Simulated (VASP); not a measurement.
# LaMn (Fm-3m) in VASP: single point with r2SCAN

Aim: the single point of LaMn with r2SCAN.

All numbers are computed with VASP 6.6.1; they aren't measurements. Logs are shortened: lines on timing, memory, paths and dates and some standing lists are left out, and cuts for length are marked.

### 1 The cell of the first run

Symmetry: Fm-3m, No. 225, cubic system. The conventional cell has a = 5.618 Å, b = 5.618 Å, c = 5.618 Å, α = 90.00°, β = 90.00°, γ = 90.00°. La (site symmetry m-3m) has 6 Mn at 2.81 Å within 3.7 Å. Mn (site symmetry m-3m) has 6 La at 2.81 Å within 3.7 Å.

### 2 Single point, r2SCAN

Contents of POSCAR:

```
LaMn
1.0
    0.0000000000      2.8090470000      2.8090470000
    2.8090470000      0.0000000000      2.8090470000
    2.8090470000      2.8090470000      0.0000000000
La Mn
1 1
Direct
    0.0000000000      0.0000000000      0.0000000000
    0.5000000000      0.5000000000      0.5000000000
```

Contents of INCAR.step1:

```
ALGO = Normal ; EDIFF = 1E-5
ENCUT = 550 ; GGA = PE
GGA_COMPAT = False ; ISMEAR = -1
LASPH = True ; LCHARG = False
LMAXMIX = 6 ; LREAL = False
LWAVE = True ; NBANDS = 19
NELM = 200 ; PREC = Accurate
SIGMA = 0.1
```

Contents of INCAR.step2:

```
ALGO = Normal ; EDIFF = 1E-6
ENCUT = 550 ; GGA_COMPAT = False
ISIF = 2 ; ISMEAR = -1
ISTART = 1 ; LASPH = True
LCHARG = False ; LMAXMIX = 6
LMIXTAU = True ; LREAL = False
LWAVE = False ; METAGGA = R2SCAN
NBANDS = 19 ; NELM = 200
PREC = Accurate ; SIGMA = 0.1
```

Contents of KPOINTS:

```
k-points
0
Gamma
  10 10 10
```

Potentials or basis: VASP PAW PBE potentials, release 64 (La, Mn_pv).

Started as:

```sh
$ cat potpaw_PBE.64/La/POTCAR potpaw_PBE.64/Mn_pv/POTCAR > POTCAR
$ cp INCAR.step1 INCAR
$ mpirun -np 1 vasp_std > vasp.out
$ cp INCAR.step2 INCAR
$ mpirun -np 1 vasp_std > vasp.out
```

OUTCAR:

```text
EDIFF = 1E-6
   ENCUT = 550
   ISIF = 2
   ISMEAR = -1
   ISTART = 1
   LASPH = True
   LREAL = False
   METAGGA = R2SCAN
   NELM = 200
   PREC = Accurate

 ion  position               nearest neighbor table
   1  0.000  0.000  0.000-   2 2.81   2 2.81   2 2.81   2 2.81   2 2.81   2 2.81
   2  0.500  0.500  0.500-   1 2.81   1 2.81   1 2.81   1 2.81   1 2.81   1 2.81

  LATTYP: Found a face centered cubic cell.
 ALAT       =     5.6180940000

  Lattice vectors:

 A1 = (   0.0000000000,   2.8090470000,   2.8090470000)
 A2 = (   2.8090470000,   0.0000000000,   2.8090470000)
 A3 = (   2.8090470000,   2.8090470000,   0.0000000000)

Analysis of symmetry for initial positions (statically):
=====================================================================
 Subroutine PRICEL returns:
 Original cell was already a primitive cell.

 Routine SETGRP: Setting up the symmetry group for a
 face centered cubic supercell.

 Subroutine GETGRP returns: Found 48 space group operations
 (whereof 48 operations were pure point group operations)
 out of a pool of 48 trial point group operations.

The static configuration has the point symmetry O_h .

Analysis of symmetry for dynamics (positions and initial velocities):
=====================================================================
 Subroutine PRICEL returns:
 Original cell was already a primitive cell.

 Routine SETGRP: Setting up the symmetry group for a
 face centered cubic supercell.

 Subroutine GETGRP returns: Found 48 space group operations
 (whereof 48 operations were pure point group operations)
 out of a pool of 48 trial point group operations.

The dynamic configuration has the point symmetry O_h .

 Subroutine INISYM returns: Found 48 space group operations
 (whereof 48 operations are pure point group operations),
 and found     1 'primitive' translations

----------------------------------------------------------------------------------------

                                     Primitive cell

  volume of cell :      44.3309

  direct lattice vectors                    reciprocal lattice vectors
     0.000000000  2.809047000  2.809047000    -0.177996310  0.177996310  0.177996310
     2.809047000  0.000000000  2.809047000     0.177996310 -0.177996310  0.177996310
     2.809047000  2.809047000  0.000000000     0.177996310  0.177996310 -0.177996310

  length of vectors
     3.972592365  3.972592365  3.972592365     0.308298652  0.308298652  0.308298652

  position of ions in fractional coordinates (direct lattice)
     0.000000000  0.000000000  0.000000000
     0.500000000  0.500000000  0.500000000

  ion indices of the primitive-cell ions
   primitive index   ion index
                 1           1
                 2           2

----------------------------------------------------------------------------------------

 KPOINTS: k-points

Automatic generation of k-mesh.
 Grid dimensions read from file:
 generate k-points for:   10   10   10

 Generating k-lattice:

  Cartesian coordinates                     Fractional coordinates (reciprocal lattice)
    -0.017799631  0.017799631  0.017799631     0.100000000  0.000000000  0.000000000
     0.017799631 -0.017799631  0.017799631     0.000000000  0.100000000  0.000000000
     0.017799631  0.017799631 -0.017799631     0.000000000  0.000000000  0.100000000

  Length of vectors
     0.030829865  0.030829865  0.030829865

  Shift w.r.t. Gamma in fractional coordinates (k-lattice)
     0.000000000  0.000000000  0.000000000

 Subroutine IBZKPT returns following result:
 ===========================================

 Found     47 irreducible k-points:

 Following reciprocal coordinates:
            Coordinates               Weight
  0.000000  0.000000  0.000000      1.000000
  0.100000  0.000000  0.000000      8.000000
  0.200000  0.000000  0.000000      8.000000
  0.300000  0.000000  0.000000      8.000000
  0.400000  0.000000  0.000000      8.000000
  0.500000  0.000000  0.000000      4.000000
[... 16 lines left out ...]
  0.300000  0.300000  0.000000      6.000000
  0.400000  0.300000  0.000000     24.000000
 [... further k-points ...]
   k-points           NKPTS =     47   k-points in BZ     NKDIM =     47   number of bands    NBANDS=     19
   number of dos      NEDOS =    301   number of ions     NIONS =      2
   total plane-waves  NPLWV =  27000
   dimension x,y,z NGX =    30 NGY =   30 NGZ =   30
   dimension x,y,z NGXF=    60 NGYF=   60 NGZF=   60
   ions per type =               1   1
   NGX,Y,Z   is equivalent  to a cutoff of  12.55, 12.55, 12.55 a.u.
   NGXF,Y,Z  is equivalent  to a cutoff of  25.11, 25.11, 25.11 a.u.
 SYSTEM =  unknown system
   PREC   = accura    normal or accurate (medium, high low for compatibility)
   ISTART =      1    job   : 0-new  1-cont  2-samecut
   ICHARG =      0    charge: 1-file 2-atom 10-const
   ISPIN  =      1    spin polarized calculation?
   LNONCOLLINEAR =      F non collinear calculations
   LSORBIT =      F    spin-orbit coupling
   LASPH  =      T    aspherical Exc in radial PAW
   ENCUT  =  550.0 eV  40.42 Ry    6.36 a.u.   7.60  7.60  7.60*2*pi/ulx,y,z
   NELM   =    200;   NELMIN=  2; NELMDL=  0     # of ELM steps
   EDIFF  = 0.1E-05   stopping-criterion for ELM
   LREAL  =      F    real-space projection
   EDIFFG = 0.1E-04   stopping-criterion for IOM
   NSW    =      0    number of steps for IOM
   IBRION =     -1    ionic relax: 0-MD 1-quasi-New 2-CG
   NFREE  =      0    steps in history (QN), initial steepest desc. (CG)
   ISIF   =      2    stress and relaxation
   ISYM   =      2    0-nonsym 1-usesym 2-fastsym
   POTIM  = 0.5000    time-step for ionic-motion
   TEBEG  =    0.0;   TEEND  =   0.0 temperature during run
   PSTRESS=    0.0 pullay stress
   NELECT =      24.0000    total number of electrons
   NUPDOWN=      -1.0000    fix difference up-down
   EMIN   =  10.00;   EMAX   =-10.00  energy-range for DOS
   EFERMI =   0.00;   METHOD = LEGACY
   ISMEAR =    -1;   SIGMA  =   0.10  broadening in eV -4-tet -1-fermi 0-gaus
   EFERMI_NEDOS =   21; number of points for ismear=-14 and -15
   IALGO  =     38    algorithm
   IMIX   =      4    mixing-type and parameters
     AMIX     =   0.40;   BMIX     =  1.00
     AMIX_MAG =   1.60;   BMIX_MAG =  1.00
  volume/ion in A,a.u.               =      22.17       149.58
  Fermi-wavevector in a.u.,A,eV,Ry     =   1.334267  2.521400 24.222041  1.780270
  Thomas-Fermi vector in A             =   2.463062
   LORBIT       =      0    0 simple, 1 ext, 2 COOP (PROOUT), +10 PAW based schemes
   METAGGA = R2SCAN    functional components
   LHFCALC =     F    Hartree Fock is set to
   AEXX    =    0.0000 exact exchange contribution
   IVDW    =     0    specifies the selected vdW correction
   LEPSILON=     F    determine dielectric tensor
   LRPA    =     F    only Hartree local field effects (RPA)
 non-spin polarized calculation
  energy-cutoff  :      550.00
  volume of cell :       44.33
 maximum number of plane-waves:      1315
   NGX = 15   NGY = 15   NGZ = 15

 number of electron      23.9999986 magnetization

 Free energy of the ion-electron system (eV)
  ---------------------------------------------------
  ext. energy  EPLUGINS =         0.00000000
  ---------------------------------------------------
  free energy    TOTEN  =       -41.54153261 eV

  energy without entropy =      -41.34169957  energy(sigma->0) =      -41.44161609

 E-fermi :   8.6438     XC(G=0): -11.7722

 val. band max:        8.6410620240   @ k =   0.5000   0.3000   0.1000
 cond. band min:       8.6443214736   @ k =  -0.4000   0.5000   0.1000
 fundamental gap:      0.0032594495
 Fermi energy:         8.6438470376

 k-point     1 :       0.0000    0.0000    0.0000
  band No.  band energies     occupation
      1     -40.1472      2.00000
      2     -40.1472      2.00000
      3     -40.1472      2.00000
      4     -23.9870      2.00000
      5      -6.9710      2.00000
      6      -6.9710      2.00000
[... 11 lines left out ...]
     18      12.8223      0.00000
     19      12.8261      0.00000

 k-point     2 :       0.1000    0.0000    0.0000
  band No.  band energies     occupation
      1     -40.1478      2.00000
      2     -40.1473      2.00000
      3     -40.1472      2.00000
      4     -23.9738      2.00000
      5      -7.0915      2.00000
      6      -6.9927      2.00000
[... 11 lines left out ...]
     18      12.7985      0.00000
     19      12.7992      0.00000

 k-point     3 :       0.2000    0.0000    0.0000
  band No.  band energies     occupation
      1     -40.1493      2.00000
      2     -40.1474      2.00000
      3     -40.1473      2.00000
      4     -23.9388      2.00000
      5      -7.3914      2.00000
      6      -7.0488      2.00000
[... 11 lines left out ...]
     18      12.7477      0.00000
     19      12.7478      0.00000

 k-point     4 :       0.3000    0.0000    0.0000
  band No.  band energies     occupation
      1     -40.1512      2.00000
      2     -40.1475      2.00000
      3     -40.1475      2.00000
      4     -23.8950      2.00000
      5      -7.7358      2.00000
      6      -7.1166      2.00000
[... 11 lines left out ...]
     18      12.6982      0.00000
     19      12.6982      0.00000

 k-point     5 :       0.4000    0.0000    0.0000
  band No.  band energies     occupation
      1     -40.1528      2.00000
      2     -40.1476      2.00000
      3     -40.1476      2.00000
      4     -23.8592      2.00000
      5      -7.9971      2.00000
      6      -7.1704      2.00000
[... 11 lines left out ...]
     18      12.6660      0.00000
     19      12.6660      0.00000
[... 334 lines left out ...]
      2     -40.1491      2.00000
      3     -40.1476      2.00000
      4     -23.8517      2.00000
      5      -7.8483      2.00000
      6      -7.3830      2.00000
[... 11 lines left out ...]
     18      12.5975      0.00000
     19      12.6073      0.00000

 k-point    22 :      -0.2000    0.2000    0.0000
  band No.  band energies     occupation
      1     -40.1508      2.00000
      2     -40.1486      2.00000
      3     -40.1474      2.00000
      4     -23.8829      2.00000
      5      -7.6991      2.00000
      6      -7.2710      2.00000
[... 11 lines left out ...]
     18      12.6457      0.00000
     19      12.6761      0.00000

 k-point    23 :       0.3000    0.3000    0.0000
  band No.  band energies     occupation
      1     -40.1504      2.00000
      2     -40.1485      2.00000
      3     -40.1485      2.00000
      4     -23.8754      2.00000
      5      -7.7020      2.00000
      6      -7.2183      2.00000
[... 11 lines left out ...]
     18      12.4860      0.00000
     19      12.6388      0.00000

 k-point    24 :       0.4000    0.3000    0.0000
  band No.  band energies     occupation
      1     -40.1511      2.00000
      2     -40.1488      2.00000
      3     -40.1487      2.00000
      4     -23.8513      2.00000
      5      -7.8086      2.00000
      6      -7.3025      2.00000
[... 11 lines left out ...]
     18      12.4326      0.00000
     19      12.6084      0.00000

 [... further k-points ...]

------------------------ aborting loop because EDIFF is reached ----------------------------------------

  FORCE on cell =-STRESS in cart. coord.  units (eV):
  Direction    XX          YY          ZZ          XY          YZ          ZX
  --------------------------------------------------------------------------------------
  -------------------------------------------------------------------------------------
  Total        0.1584988      0.1584988      0.1584988     -0.0000000      0.0000000     -0.0000000
  in kB        5.7283516      5.7283516      5.7283516     -0.0000000      0.0000000     -0.0000000
  external PRESSURE =       5.7283516 kB  Pullay stress =       0.0000000 kB

 VOLUME and BASIS-vectors are now :
 -----------------------------------------------------------------------------
  energy-cutoff  :      550.00
  volume of cell :       44.33
      direct lattice vectors                 reciprocal lattice vectors
     0.000000000  2.809047000  2.809047000    -0.177996310  0.177996310  0.177996310
     2.809047000  0.000000000  2.809047000     0.177996310 -0.177996310  0.177996310
     2.809047000  2.809047000  0.000000000     0.177996310  0.177996310 -0.177996310

 POSITION                                       TOTAL-FORCE (eV/Angst)
 -----------------------------------------------------------------------------------
      0.00000      0.00000      0.00000        -0.000000     -0.000000     -0.000000
      2.80905      2.80905      2.80905         0.000000      0.000000      0.000000
 -----------------------------------------------------------------------------------
    total drift:                                0.000000      0.000000      0.000000

  FREE ENERGIE OF THE ION-ELECTRON SYSTEM (eV)
  ---------------------------------------------------
  free  energy   TOTEN  =       -41.5415326071 eV

  energy  without entropy=      -41.3416995654  energy(sigma->0) =      -41.44161609
```

It took 6.1 min on 1 thread of Intel Xeon 8481C, shared host; peak memory 0.22 GiB.

What came out:

- Free energy: -41.5415 eV
- Pressure: 0.6 GPa
- Band gap on the k mesh: zero (bands 12 and 13 overlap by 1.75 eV)

Caveat: the PAW data sets were made with another functional, which shifts forces and pressure a little; spin-orbit coupling is left out, which moves the levels of the heavy elements; the run has no spin polarisation.
